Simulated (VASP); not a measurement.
# HfN (P6_3/mmc) in VASP: further runs

The runs below take HfN through relaxation of cell and atoms, with r2SCAN.

All numbers are computed with VASP 6.6.1; they aren't measurements. Logs are shortened: lines on timing, memory, paths and dates and some standing lists are left out, and cuts for length are marked.

## (1) The cell of the first run

It takes space group P6_3/mmc (No. 194, hexagonal). The conventional cell has a = 3.134 Å, b = 3.134 Å, c = 5.417 Å, α = 90.00°, β = 90.00°, γ = 120.00°. Hf (site symmetry -6m2) has 6 N at 2.26 Å within 3.0 Å. Within 3.0 Å of N (site symmetry -3m) lie 6 Hf at 2.26 Å and 2 N at 2.71 Å.

## (2) Relaxation of cell and atoms, r2SCAN

The input, POSCAR:

```
HfN
1.0
    3.1339080200      0.0000000000      0.0000000000
   -1.5669540100      2.7140439600      0.0000000000
    0.0000000000      0.0000000000      5.4167677200
Hf N
2 2
Direct
    0.6666666700      0.3333333300      0.7500000000
    0.3333333300      0.6666666700      0.2500000000
    0.0000000000      0.0000000000      0.0000000000
    0.0000000000      0.0000000000      0.5000000000
```

The input, INCAR.step1:

```
  PREC = Accurate
  ENCUT = 600
  ISMEAR = 1
  SIGMA = 0.05
  LREAL = F
  LASPH = T
  NELM = 80
  GGA = PE
  ALGO = Normal
  EDIFF = 1E-4
  LWAVE = T
  LCHARG = F
```

The input, INCAR.step2:

```
  PREC = Accurate
  ENCUT = 600
  EDIFF = 1E-6
  ISMEAR = 1
  SIGMA = 0.05
  LREAL = F
  LASPH = T
  NELM = 80
  ALGO = Normal
  ISIF = 3
  LWAVE = F
  LCHARG = F
  METAGGA = R2SCAN
  LMIXTAU = T
  IBRION = 2
  NSW = 80
  EDIFFG = -0.02
  ISTART = 1
```

The input, KPOINTS:

```
regular mesh
0
Gamma
  6 6 3
```

Potentials or basis: VASP PAW PBE potentials, release 64 (Hf_pv, N).

The run is started by

```bash
> cat potpaw_PBE.64/Hf_pv/POTCAR potpaw_PBE.64/N/POTCAR > POTCAR
> cp INCAR.step1 INCAR
> mpirun -np 1 vasp_std > vasp.out
> cp INCAR.step2 INCAR
> mpirun -np 1 vasp_std > vasp.out
```

OUTCAR:

```text
PREC = Accurate
   ENCUT = 600
   EDIFF = 1E-6
   ISMEAR = 1
   LREAL = F
   LASPH = T
   NELM = 80
   ISIF = 3
   METAGGA = R2SCAN
   IBRION = 2
   NSW = 80
   EDIFFG = -0.02
   ISTART = 1

 ion  position               nearest neighbor table
   1  0.667  0.333  0.750-   3 2.26   4 2.26   3 2.26   4 2.26   3 2.26   4 2.26   2 3.26   2 3.26
                             2 3.26   2 3.26   2 3.26   2 3.26
   2  0.333  0.667  0.250-   3 2.26   4 2.26   3 2.26   4 2.26   3 2.26   4 2.26   1 3.26   1 3.26
                             1 3.26   1 3.26   1 3.26   1 3.26
   3  0.000  0.000  0.000-   1 2.26   2 2.26   1 2.26   2 2.26   1 2.26   2 2.26
   4  0.000  0.000  0.500-   1 2.26   2 2.26   1 2.26   2 2.26   1 2.26   2 2.26

  LATTYP: Found a hexagonal cell.
 ALAT       =     3.1339080200
 C/A-ratio  =     1.7284386413

  Lattice vectors:

 A1 = (   3.1339080200,   0.0000000000,   0.0000000000)
 A2 = (  -1.5669540100,   2.7140439600,   0.0000000000)
 A3 = (   0.0000000000,   0.0000000000,   5.4167677200)

Analysis of symmetry for initial positions (statically):
=====================================================================
 Subroutine PRICEL returns:
 Original cell was already a primitive cell.

 Routine SETGRP: Setting up the symmetry group for a
 hexagonal supercell.

 Subroutine GETGRP returns: Found 24 space group operations
 (whereof 12 operations were pure point group operations)
 out of a pool of 24 trial point group operations.

The static configuration has the point symmetry D_3d.
 The point group associated with its full space group is D_6h.

Analysis of symmetry for dynamics (positions and initial velocities):
=====================================================================
 Subroutine PRICEL returns:
 Original cell was already a primitive cell.

 Routine SETGRP: Setting up the symmetry group for a
 hexagonal supercell.

 Subroutine GETGRP returns: Found 24 space group operations
 (whereof 12 operations were pure point group operations)
 out of a pool of 24 trial point group operations.

The dynamic configuration has the point symmetry D_3d.
 The point group associated with its full space group is D_6h.

 Subroutine INISYM returns: Found 24 space group operations
 (whereof 12 operations are pure point group operations),
 and found     1 'primitive' translations

[... 74 lines left out ...]
   ions per type =               2   2
   NGX,Y,Z   is equivalent  to a cutoff of  14.85, 14.85, 14.73 a.u.
   NGXF,Y,Z  is equivalent  to a cutoff of  29.71, 29.71, 29.46 a.u.
 SYSTEM =  unknown system
   PREC   = accura    normal or accurate (medium, high low for compatibility)
   ISTART =      1    job   : 0-new  1-cont  2-samecut
   ICHARG =      0    charge: 1-file 2-atom 10-const
   ISPIN  =      1    spin polarized calculation?
   LNONCOLLINEAR =      F non collinear calculations
   LSORBIT =      F    spin-orbit coupling
   LASPH  =      T    aspherical Exc in radial PAW
   ENCUT  =  600.0 eV  44.10 Ry    6.64 a.u.   6.26  6.26 10.82*2*pi/ulx,y,z
   NELM   =     80;   NELMIN=  2; NELMDL=  0     # of ELM steps
   EDIFF  = 0.1E-05   stopping-criterion for ELM
   LREAL  =      F    real-space projection
   EDIFFG = -.2E-01   stopping-criterion for IOM
   NSW    =     80    number of steps for IOM
   IBRION =      2    ionic relax: 0-MD 1-quasi-New 2-CG
   NFREE  =      1    steps in history (QN), initial steepest desc. (CG)
   ISIF   =      3    stress and relaxation
   ISYM   =      2    0-nonsym 1-usesym 2-fastsym
   POTIM  = 0.5000    time-step for ionic-motion
   TEBEG  =    0.0;   TEEND  =   0.0 temperature during run
   PSTRESS=    0.0 pullay stress
   NELECT =      30.0000    total number of electrons
   NUPDOWN=      -1.0000    fix difference up-down
   EMIN   =  10.00;   EMAX   =-10.00  energy-range for DOS
   EFERMI =   0.00;   METHOD = LEGACY
   ISMEAR =     1;   SIGMA  =   0.05  broadening in eV -4-tet -1-fermi 0-gaus
   EFERMI_NEDOS =   21; number of points for ismear=-14 and -15
   IALGO  =     38    algorithm
   IMIX   =      4    mixing-type and parameters
     AMIX     =   0.40;   BMIX     =  1.00
     AMIX_MAG =   1.60;   BMIX_MAG =  1.00
  volume/ion in A,a.u.               =      11.52        77.73
  Fermi-wavevector in a.u.,A,eV,Ry     =   1.418951  2.681429 27.394278  2.013423
  Thomas-Fermi vector in A             =   2.540023
   LORBIT       =      0    0 simple, 1 ext, 2 COOP (PROOUT), +10 PAW based schemes
   METAGGA = R2SCAN    functional components
   LHFCALC =     F    Hartree Fock is set to
   AEXX    =    0.0000 exact exchange contribution
   IVDW    =     0    specifies the selected vdW correction
   LEPSILON=     F    determine dielectric tensor
   LRPA    =     F    only Hartree local field effects (RPA)
 conjugate gradient relaxation of ions
 non-spin polarized calculation
 Methfessel and Paxton  Order N= 1 SIGMA  =   0.05
  energy-cutoff  :      600.00
  volume of cell :       46.07
 maximum number of plane-waves:      1581
 NGX is ok and might be reduce to    28

--------------------------------------- Ionic step        1  -------------------------------------------

 number of electron      29.9999998 magnetization

 Free energy of the ion-electron system (eV)
  ---------------------------------------------------
  ext. energy  EPLUGINS =         0.00000000
  ---------------------------------------------------
  free energy    TOTEN  =      -116.40489885 eV

  energy without entropy =     -116.40479960  energy(sigma->0) =     -116.40486576

------------------------ aborting loop because EDIFF is reached ----------------------------------------

  FORCE on cell =-STRESS in cart. coord.  units (eV):
  Direction    XX          YY          ZZ          XY          YZ          ZX
  --------------------------------------------------------------------------------------
  -------------------------------------------------------------------------------------
  Total       -0.4289439     -0.4289439      0.4679424      0.0000000      0.0000000     -0.0000000
  in kB      -14.9165271    -14.9165271     16.2727009      0.0000000      0.0000000     -0.0000000
  external PRESSURE =      -4.5201178 kB  Pullay stress =       0.0000000 kB
[... 101 lines left out ...]
--------------------------------------- Ionic step        4  -------------------------------------------

 number of electron      29.9999998 magnetization

 Free energy of the ion-electron system (eV)
  ---------------------------------------------------
  ext. energy  EPLUGINS =         0.00000000
  ---------------------------------------------------
  free energy    TOTEN  =      -116.40657343 eV

  energy without entropy =     -116.40590531  energy(sigma->0) =     -116.40635072

 E-fermi :   8.2435     XC(G=0): -13.6192

 val. band max:        8.2333426143   @ k =   0.1667   0.0000   0.0000
 cond. band min:       8.3710737702   @ k =   0.3333   0.3333   0.3333
 fundamental gap:      0.1377311559
 Fermi energy:         8.2434872421

 k-point     1 :       0.0000    0.0000    0.0000
  band No.  band energies     occupation
      1     -25.0019      2.00000
      2     -24.1361      2.00000
      3     -24.0253      2.00000
      4     -24.0253      2.00000
      5     -23.9705      2.00000
      6     -23.9705      2.00000
[... 328 lines left out ...]
  FREE ENERGIE OF THE ION-ELECTRON SYSTEM (eV)
  ---------------------------------------------------
  free  energy   TOTEN  =      -116.4065734296 eV

  energy  without entropy=     -116.4059053060  energy(sigma->0) =     -116.40635072

 reached required accuracy - stopping structural energy minimisation
```

OUTCAR.step1:

```text
PREC = Accurate
   ENCUT = 600
   ISMEAR = 1
   LREAL = F
[... 529 lines left out ...]
      1.56695      0.90468      4.06258         0.000000     -0.000000      0.000000
     -0.00000      1.80936      1.35419        -0.000000      0.000000      0.000000
      0.00000      0.00000      0.00000         0.000000      0.000000      0.000000
      0.00000      0.00000      2.70838        -0.000000      0.000000      0.000000
 -----------------------------------------------------------------------------------
    total drift:                               -0.000004      0.000002     -0.000000

  FREE ENERGIE OF THE ION-ELECTRON SYSTEM (eV)
  ---------------------------------------------------
  free  energy   TOTEN  =       -43.4089907725 eV

  energy  without entropy=      -43.4084623796  energy(sigma->0) =      -43.40881464
```

Wall time 3.2 min (1 thread of Intel Xeon Platinum 8259CL at 2.50GHz (Skylake/Cascade Lake), shared host); peak memory 0.2 GiB.

What came out:

```yaml
Free_energy: -116.4066 eV
Relaxed_volume: 11.49 Å³/atom
Relaxed_cell: a = 3.126 Å, b = 3.126 Å, c = 5.432 Å, α = 90.00°, β = 90.00°, γ = 120.00°
Space_group_after_relaxing_to_0.1_Å: P6_3/mmc (No. 194)
Energy_gained_by_relaxing: 0.4 meV/atom
Ionic_steps: 4
Pressure_after_relaxing: 0.2 GPa
Band_gap_on_the_k_mesh: zero (bands 15 and 16 overlap by 1.14 eV)
```

Stress tensor (GPa, compression positive):
```
0.15 0.00 0.00
0.00 0.15 0.00
0.00 0.00 0.26
```

The path:
| step | energy change (eV) | largest force (eV/Å) | pressure (GPa) | volume (Å³) |
| --- | --- | --- | --- | --- |
| 1 | 0.0000 | 0.0000 | -0.45 | 46.07 |
| 2 | 0.0002 | 0.0000 | 0.90 | 45.85 |
| 3 | -0.0017 | 0.0000 | 0.19 | 45.97 |
| 4 | -0.0017 | 0.0000 | 0.19 | 45.97 |

Final structure:
```
Hf N
1.0
     3.12594    0.00000    0.00000
    -1.56297    2.70714    0.00000
     0.00000    0.00000    5.43180
Hf N
2 2
Direct
  0.66667 0.33333 0.75000
  0.33333 0.66667 0.25000
  0.00000 0.00000 0.00000
  0.00000 0.00000 0.50000
```

Caveat: the k points lie up to 0.39 Å⁻¹ apart in the final cell, too coarse for converged energies and pressures of a metal; the PAW data sets were made with another functional, which shifts forces and pressure a little; spin-orbit coupling is left out, which moves the levels of the heavy elements.

(Part 1 of 2 ends here.)

The gap in the log of VASP goes by the Fermi energy; the results here count the filled bands.